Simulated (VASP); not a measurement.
Input of a VASP 6.6.1 run:

Contents of INCAR:

```
SYSTEM = LaS3
  PREC = Accurate
  ENCUT = 600
  EDIFF = 1E-6
  ISMEAR = 0
  SIGMA = 0.1
  LREAL = .FALSE.
  LASPH = .TRUE.
  NELM = 60
  ALGO = Normal
  ISIF = 3
  LWAVE = .FALSE.
  LCHARG = .FALSE.
  GGA = PE
  IBRION = 2
  NSW = 90
  EDIFFG = -0.04
```

Contents of KPOINTS:

```
Automatic mesh
0
G
  6 6 4
  0 0 0
```

The input POSCAR:

```
LaS3
1.0
    4.3982475900      0.0000000000      0.0000000000
   -2.1991237900      3.8089941400      0.0000000000
    0.0000000000      0.0000000000      6.7832188900
La S
1 3
Direct
    0.0000000000      0.0000000000      0.5000000000
    0.3333333300      0.6666666700      0.0000000000
    0.6666666700      0.3333333300      0.0000000000
    0.0000000000      0.0000000000      0.0000000000
```

Potentials or basis: VASP PAW PBE potentials, release 64 (La, S).

Run with:

```console
$ cat potpaw_PBE.64/La/POTCAR potpaw_PBE.64/S/POTCAR > POTCAR
$ mpirun -np 1 vasp_std > vasp.out
```

Question: Predict the space group after relaxing (to 0.1 Å).

Answer: P6/mmm (No. 191).

Question: What does it give for the relaxed cell?

Answer: a = 4.978 Å, b = 4.978 Å, c = 5.156 Å, α = 90.00°, β = 90.00°, γ = 120.00°.

Question: Estimate the relaxed volume.

Answer: 27.67 Å³/atom.

The path:
| step | energy change (eV) | largest force (eV/Å) | pressure (GPa) | volume (Å³) |
| --- | --- | --- | --- | --- |
| 1 | 0.0000 | 0.0000 | -1.62 | 113.64 |
| 2 | -0.7865 | 0.0000 | -2.76 | 108.50 |
| 3 | 0.8349 | 0.0000 | 24.38 | 87.71 |
| 4 | -1.3359 | 0.0000 | -1.74 | 104.71 |
| 5 | -1.8630 | 0.0000 | 6.57 | 96.86 |
| 6 | -1.8812 | 0.0000 | 4.42 | 98.18 |
| 7 | -1.8812 | 0.0000 | 5.18 | 97.69 |
| 8 | -2.0283 | 0.0000 | 2.19 | 110.07 |
| 9 | -2.0755 | 0.0000 | 2.73 | 106.20 |
| 10 | -2.0026 | 0.0000 | -3.53 | 118.07 |
| 11 | -2.1274 | 0.0000 | -0.10 | 110.67 |

Caveat: a cell axis changed by over 15 % at a fixed basis, so the end point is rough; an odd number of electrons without spin polarisation forces a metal; a magnetic or distorted state may lie lower.

Run time: the PBE cell relaxation behind this (4 atoms in its input) took 14 min of wall time on one MPI rank of virtual AMD Turin. The host was shared, so the time is rough.
